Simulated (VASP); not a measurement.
# SnC2 in VASP: notebook

SnC2 is run at these levels: PBE; tasks: single point, relaxation of cell and atoms.

All numbers are computed with VASP 6.6.1; they aren't measurements. Logs are shortened: lines on timing, memory, paths and dates and some standing lists are left out, and cuts for length are marked.

### Step 1. The cell of the first run

The structure is hexagonal, space group P6/mmm (No. 191). Conventional cell: a = 3.349 Å, b = 3.349 Å, c = 5.421 Å, α = 90.00°, β = 90.00°, γ = 120.00°. Within 2.8 Å of Sn (site symmetry 6/mmm) lie 2 C at 2.10 Å. Within 1.6 Å of C (site symmetry 6mm) lie 1 C at 1.23 Å.

The cell was generated, and may not be a known phase.

### Step 2. Single point, PBE

The input, INCAR:

```
  PREC = Accurate
  ENCUT = 600
  EDIFF = 1E-6
  ISMEAR = 0
  SIGMA = 0.2
  LREAL = F
  LASPH = T
  NELM = 120
  ALGO = Normal
  ISIF = 2
  LWAVE = F
  LCHARG = F
  GGA = PE
  NBANDS = 18
  GGA_COMPAT = F
```

The input, KPOINTS:

```
regular mesh
0
Gamma
  6 6 4
```

The input, POSCAR:

```
SnC2
1.0
    3.3485679200     -0.0000000027      0.0000000000
   -1.6742839577      2.8999448864      0.0000000000
    0.0000000000      0.0000000000      5.4212738780
Sn C
1 2
Direct
    0.0000000000      0.0000000000      0.0000000000
    0.0000000000      0.0000000000      0.6131216577
    0.0000000000      0.0000000000      0.3868783423
```

Potentials or basis: VASP PAW PBE potentials, release 64 (Sn_d, C).

Run with:

```console
$ cat potpaw_PBE.64/Sn_d/POTCAR potpaw_PBE.64/C/POTCAR > POTCAR
$ mpirun -np 1 vasp_std > vasp.out
```

OUTCAR:

```text
PREC = Accurate
   ENCUT = 600
   EDIFF = 1E-6
   ISMEAR = 0
   LREAL = F
   LASPH = T
   NELM = 120
   ISIF = 2
   GGA = PE

 ion  position               nearest neighbor table
   1  0.000  0.000  0.000-   2 2.10   3 2.10
   2  0.000  0.000  0.613-   3 1.23   1 2.10
   3  0.000  0.000  0.387-   2 1.23   1 2.10

  LATTYP: Found a hexagonal cell.
 ALAT       =     3.3485679200
 C/A-ratio  =     1.6189828033

  Lattice vectors:

 A1 = (   3.3485679200,  -0.0000000027,   0.0000000000)
 A2 = (  -1.6742839577,   2.8999448864,   0.0000000000)
 A3 = (   0.0000000000,   0.0000000000,   5.4212738780)

Analysis of symmetry for initial positions (statically):
=====================================================================
 Subroutine PRICEL returns:
 Original cell was already a primitive cell.

 Routine SETGRP: Setting up the symmetry group for a
 hexagonal supercell.

 Subroutine GETGRP returns: Found 24 space group operations
 (whereof 24 operations were pure point group operations)
 out of a pool of 24 trial point group operations.

The static configuration has the point symmetry D_6h.

Analysis of symmetry for dynamics (positions and initial velocities):
=====================================================================
 Subroutine PRICEL returns:
 Original cell was already a primitive cell.

 Routine SETGRP: Setting up the symmetry group for a
 hexagonal supercell.

 Subroutine GETGRP returns: Found 24 space group operations
 (whereof 24 operations were pure point group operations)
 out of a pool of 24 trial point group operations.

The dynamic configuration has the point symmetry D_6h.

 Subroutine INISYM returns: Found 24 space group operations
 (whereof 24 operations are pure point group operations),
 and found     1 'primitive' translations

----------------------------------------------------------------------------------------

                                     Primitive cell

  volume of cell :      52.6442

  direct lattice vectors                    reciprocal lattice vectors
     3.348567920 -0.000000003  0.000000000     0.298635125  0.172417070  0.000000000
    -1.674283958  2.899944886  0.000000000     0.000000000  0.344834140  0.000000000
     0.000000000  0.000000000  5.421273878     0.000000000  0.000000000  0.184458491

  length of vectors
     3.348567920  3.348567920  5.421273878     0.344834140  0.344834140  0.184458491

  position of ions in fractional coordinates (direct lattice)
     0.000000000  0.000000000  0.000000000
     0.000000000  0.000000000  0.613121658
     0.000000000  0.000000000  0.386878342

  ion indices of the primitive-cell ions
   primitive index   ion index
                 1           1
                 2           2
                 3           3

----------------------------------------------------------------------------------------

 KPOINTS: regular mesh

Automatic generation of k-mesh.
 Grid dimensions read from file:
 generate k-points for:    6    6    4

 Generating k-lattice:

  Cartesian coordinates                     Fractional coordinates (reciprocal lattice)
     0.049772521  0.028736178  0.000000000     0.166666667 -0.000000000  0.000000000
     0.000000000  0.057472357  0.000000000     0.000000000  0.166666667  0.000000000
     0.000000000  0.000000000  0.046114623     0.000000000  0.000000000  0.250000000

  Length of vectors
     0.057472357  0.057472357  0.046114623

  Shift w.r.t. Gamma in fractional coordinates (k-lattice)
     0.000000000  0.000000000  0.000000000

 Subroutine IBZKPT returns following result:
 ===========================================

 Found     21 irreducible k-points:

 Following reciprocal coordinates:
            Coordinates               Weight
  0.000000  0.000000  0.000000      1.000000
  0.166667  0.000000  0.000000      6.000000
  0.333333  0.000000  0.000000      6.000000
  0.500000  0.000000  0.000000      3.000000
  0.166667  0.166667  0.000000      6.000000
  0.333333  0.166667  0.000000     12.000000
[... 13 lines left out ...]
  0.333333  0.166667  0.500000     12.000000
  0.333333  0.333333  0.500000      2.000000
   k-points           NKPTS =     21   k-points in BZ     NKDIM =     21   number of bands    NBANDS=     18
   number of dos      NEDOS =    301   number of ions     NIONS =      3
   total plane-waves  NPLWV =  37632
   dimension x,y,z NGX =    28 NGY =   28 NGZ =   48
   dimension x,y,z NGXF=    56 NGYF=   56 NGZF=   96
   ions per type =               1   2
   NGX,Y,Z   is equivalent  to a cutoff of  13.90, 13.90, 14.72 a.u.
   NGXF,Y,Z  is equivalent  to a cutoff of  27.80, 27.80, 29.44 a.u.
 SYSTEM =  unknown system
   PREC   = accura    normal or accurate (medium, high low for compatibility)
   ISTART =      0    job   : 0-new  1-cont  2-samecut
   ICHARG =      2    charge: 1-file 2-atom 10-const
   ISPIN  =      1    spin polarized calculation?
   LNONCOLLINEAR =      F non collinear calculations
   LSORBIT =      F    spin-orbit coupling
   LASPH  =      T    aspherical Exc in radial PAW
   ENCUT  =  600.0 eV  44.10 Ry    6.64 a.u.   6.69  6.69 10.83*2*pi/ulx,y,z
   NELM   =    120;   NELMIN=  2; NELMDL= -5     # of ELM steps
   EDIFF  = 0.1E-05   stopping-criterion for ELM
   LREAL  =      F    real-space projection
[... 7 lines left out ...]
   TEBEG  =    0.0;   TEEND  =   0.0 temperature during run
   PSTRESS=    0.0 pullay stress
   NELECT =      22.0000    total number of electrons
   NUPDOWN=      -1.0000    fix difference up-down
   EMIN   =  10.00;   EMAX   =-10.00  energy-range for DOS
   EFERMI =   0.00;   METHOD = LEGACY
   ISMEAR =     0;   SIGMA  =   0.20  broadening in eV -4-tet -1-fermi 0-gaus
   EFERMI_NEDOS =   21; number of points for ismear=-14 and -15
   IALGO  =     38    algorithm
   IMIX   =      4    mixing-type and parameters
     AMIX     =   0.40;   BMIX     =  1.00
     AMIX_MAG =   1.60;   BMIX_MAG =  1.00
  volume/ion in A,a.u.               =      17.55       118.42
  Fermi-wavevector in a.u.,A,eV,Ry     =   1.223956  2.312941 20.382442  1.498067
  Thomas-Fermi vector in A             =   2.359048
   LORBIT       =      0    0 simple, 1 ext, 2 COOP (PROOUT), +10 PAW based schemes
   GGA     = PE    functional components
   LHFCALC =     F    Hartree Fock is set to
   AEXX    =    0.0000 exact exchange contribution
   IVDW    =     0    specifies the selected vdW correction
   LEPSILON=     F    determine dielectric tensor
   LRPA    =     F    only Hartree local field effects (RPA)
 non-spin polarized calculation
 Gauss-broadening in eV      SIGMA  =   0.20
  energy-cutoff  :      600.00
  volume of cell :       52.64
 maximum number of plane-waves:      1773
 NGX is ok and might be reduce to    28

 number of electron      22.0000004 magnetization

 Free energy of the ion-electron system (eV)
  ---------------------------------------------------
  ext. energy  EPLUGINS =         0.00000000
  ---------------------------------------------------
  free energy    TOTEN  =       -17.57662143 eV

  energy without entropy =      -17.56648042  energy(sigma->0) =      -17.57155092

 E-fermi :   4.1266     XC(G=0):  -9.5991

 val. band max:        3.8995994509   @ k =   0.1667   0.1667   0.0000
 cond. band min:       4.1895409936   @ k =   0.3333   0.3333   0.0000
 fundamental gap:      0.2899415428
 Fermi energy:         4.1266268582

 k-point     1 :       0.0000    0.0000    0.0000
  band No.  band energies     occupation
      1     -17.6936      2.00000
      2     -17.6701      2.00000
      3     -17.6701      2.00000
      4     -17.4475      2.00000
      5     -17.4475      2.00000
      6      -9.6924      2.00000
[... 10 lines left out ...]
     17      12.1202      0.00000
     18      15.9798      0.00000

 k-point     2 :       0.1667    0.0000    0.0000
  band No.  band energies     occupation
      1     -17.6890      2.00000
      2     -17.6601      2.00000
      3     -17.6346      2.00000
      4     -17.4651      2.00000
      5     -17.4517      2.00000
      6      -9.5207      2.00000
[... 10 lines left out ...]
     17      12.7696      0.00000
     18      14.5470      0.00000

 k-point     3 :       0.3333    0.0000    0.0000
  band No.  band energies     occupation
      1     -17.7102      2.00000
      2     -17.6107      2.00000
      3     -17.5628      2.00000
      4     -17.5001      2.00000
      5     -17.4600      2.00000
      6      -9.1539      2.00000
[... 10 lines left out ...]
     17      12.7667      0.00000
     18      16.3558      0.00000

 k-point     4 :       0.5000    0.0000    0.0000
  band No.  band energies     occupation
      1     -17.7218      2.00000
      2     -17.5854      2.00000
      3     -17.5264      2.00000
      4     -17.5173      2.00000
      5     -17.4642      2.00000
      6      -8.9569      2.00000
[... 312 lines left out ...]
      4     -17.4890      2.00000
      5     -17.4619      2.00000
      6      -9.1771      2.00000
[... 10 lines left out ...]
     17      14.8214      0.00000
     18      15.0004      0.00000

 k-point    20 :       0.3333    0.1667    0.5000
  band No.  band energies     occupation
      1     -17.6802      2.00000
      2     -17.6002      2.00000
      3     -17.5485      2.00000
      4     -17.5094      2.00000
      5     -17.4739      2.00000
      6      -8.9466      2.00000
[... 10 lines left out ...]
     17      13.5750      0.00000
     18      15.5936      0.00000

 k-point    21 :       0.3333    0.3333    0.5000
  band No.  band energies     occupation
      1     -17.6022      2.00000
      2     -17.6022      2.00000
      3     -17.6010      2.00000
      4     -17.4971      2.00000
      5     -17.4971      2.00000
      6      -8.8681      2.00000
[... 10 lines left out ...]
     17      13.2047      0.00000
     18      16.2820      0.00000

------------------------ aborting loop because EDIFF is reached ----------------------------------------

  FORCE on cell =-STRESS in cart. coord.  units (eV):
  Direction    XX          YY          ZZ          XY          YZ          ZX
  --------------------------------------------------------------------------------------
  -------------------------------------------------------------------------------------
  Total       -0.1347685     -0.1347685     -0.0959064      0.0000000      0.0000000     -0.0000000
  in kB       -4.1015579     -4.1015579     -2.9188256      0.0000000      0.0000000     -0.0000000
  external PRESSURE =      -3.7073138 kB  Pullay stress =       0.0000000 kB

 VOLUME and BASIS-vectors are now :
 -----------------------------------------------------------------------------
  energy-cutoff  :      600.00
  volume of cell :       52.64
      direct lattice vectors                 reciprocal lattice vectors
     3.348567920 -0.000000003  0.000000000     0.298635125  0.172417070  0.000000000
    -1.674283958  2.899944886  0.000000000     0.000000000  0.344834140  0.000000000
     0.000000000  0.000000000  5.421273878     0.000000000  0.000000000  0.184458491

 POSITION                                       TOTAL-FORCE (eV/Angst)
 -----------------------------------------------------------------------------------
      0.00000      0.00000      0.00000        -0.000000     -0.000000      0.000000
      0.00000      0.00000      3.32390         0.000000      0.000000      0.123937
      0.00000      0.00000      2.09737        -0.000000     -0.000000     -0.123937
 -----------------------------------------------------------------------------------
    total drift:                               -0.000000     -0.000000     -0.000000

  FREE ENERGIE OF THE ION-ELECTRON SYSTEM (eV)
  ---------------------------------------------------
  free  energy   TOTEN  =       -17.5766214259 eV

  energy  without entropy=      -17.5664804173  energy(sigma->0) =      -17.57155092
```

It took 22 s on 1 thread of Intel Xeon 8481C, shared host; peak memory 0.19 GiB.

Results:

* Free energy: -17.5766 eV
* Pressure: -0.4 GPa
* Largest force: 0.124 eV/Å
* Band gap on the k mesh: zero (bands 11 and 12 overlap by 2.03 eV)

Forces on the atoms (eV/Å):
```
Sn   0.000  0.000  0.000
C    0.000  0.000  0.124
C    0.000  0.000 -0.124
```

Stress tensor (GPa, compression positive):
```
-0.41  0.00  0.00
 0.00 -0.41  0.00
 0.00  0.00 -0.29
```

Caveat: the k points lie up to 0.36 Å⁻¹ apart, too coarse for converged energies and pressures of a metal; spin-orbit coupling is left out, which moves the levels of the heavy elements.

### Step 3. Relaxation of cell and atoms, PBE

This run uses another cell than the first one, of 21.16 Å³/atom.

The input, INCAR:

```
PREC = Accurate
ENCUT = 600
EDIFF = 1E-7
ISMEAR = 0
SIGMA = 0.2
LREAL = False
LASPH = True
NELM = 120
ALGO = Normal
ISIF = 3
LWAVE = False
LCHARG = False
GGA = PE
IBRION = 2
NSW = 36
EDIFFG = -0.08
GGA_COMPAT = False
NELMIN = 4
```

The input, KPOINTS:

```
Automatic mesh
0
Gamma
  6 6 4
```

The input, POSCAR:

```
SnC2
1.0
    3.6201938300      0.0000000000      0.0000000000
   -1.8100969100      3.1351798200      0.0000000000
    0.0000000000      0.0000000000      5.5929471100
Sn C
1 2
Direct
    0.0000000000      0.0000000000      0.0000000000
    0.0000000000      0.0000000000      0.6748704400
    0.0000000000      0.0000000000      0.3251295600
```

Potentials or basis: VASP PAW PBE potentials, release 64 (Sn_d, C).

Run with:

```console
$ cat potpaw_PBE.64/Sn_d/POTCAR potpaw_PBE.64/C/POTCAR > POTCAR
$ mpirun -np 1 vasp_std > vasp.out
```

It took 7.4 min on 1 thread of AMD EPYC (Zen 3), shared host; peak memory 0.2 GiB.

It converged, with:

* Free energy: -17.5852 eV
* Relaxed volume: 17.39 Å³/atom
* Relaxed cell: a = 3.336 Å, b = 3.336 Å, c = 5.415 Å, α = 90.00°, β = 90.00°, γ = 120.00°
* Space group after relaxing (to 0.1 Å): P6/mmm (No. 191)
* Pressure after relaxing: 0.0 GPa
* Largest force after relaxing: 0.014 eV/Å
* Band gap on the k mesh: zero (bands 11 and 12 overlap by 2.06 eV)

Forces on the atoms (eV/Å):
```
Sn   0.000  0.000  0.000
C    0.000  0.000  0.014
C    0.000  0.000 -0.014
```

Final structure:
```xyz
3
Lattice="3.3357 0.0000 0.0000 -1.6679 2.8888 0.0000 0.0000 0.0000 5.4147" Properties=species:S:1:pos:R:3 pbc="T T T"
Sn    0.0000    0.0000    0.0000
C     0.0000    0.0000    3.3208
C     0.0000    0.0000    2.0938
```

Levels at points of the mesh, in eV from the Fermi level:
| k point | band 7 | band 8 | band 9 | band 10 | band 11 | band 12 | band 13 | band 14 | band 15 |
| --- | --- | --- | --- | --- | --- | --- | --- | --- | --- |
| (0.00, 0.00, 0.00) | -9.61 | -7.67 | -0.99 | -0.99 | 0.21 | 6.26 | 6.26 | 6.54 | 7.94 |
| (0.50, 0.00, 0.00) | -7.15 | -6.62 | -4.68 | -1.62 | -1.17 | 2.16 | 2.31 | 4.80 | 5.51 |
| (0.00, 0.00, 0.50) | -10.84 | -5.38 | -1.76 | -0.78 | -0.78 | 4.64 | 4.64 | 7.11 | 8.78 |
| (0.50, 0.00, 0.50) | -8.39 | -4.51 | -3.45 | -3.44 | -1.32 | 0.53 | 2.75 | 5.02 | 8.12 |

Caveat: the volume moved by over 15 % at a fixed basis, so the end points are rough; spin-orbit coupling is left out, which moves the levels of the heavy elements.

[end of part 1 of 2]

The gap in the log of VASP goes by the Fermi energy; the results here count the filled bands.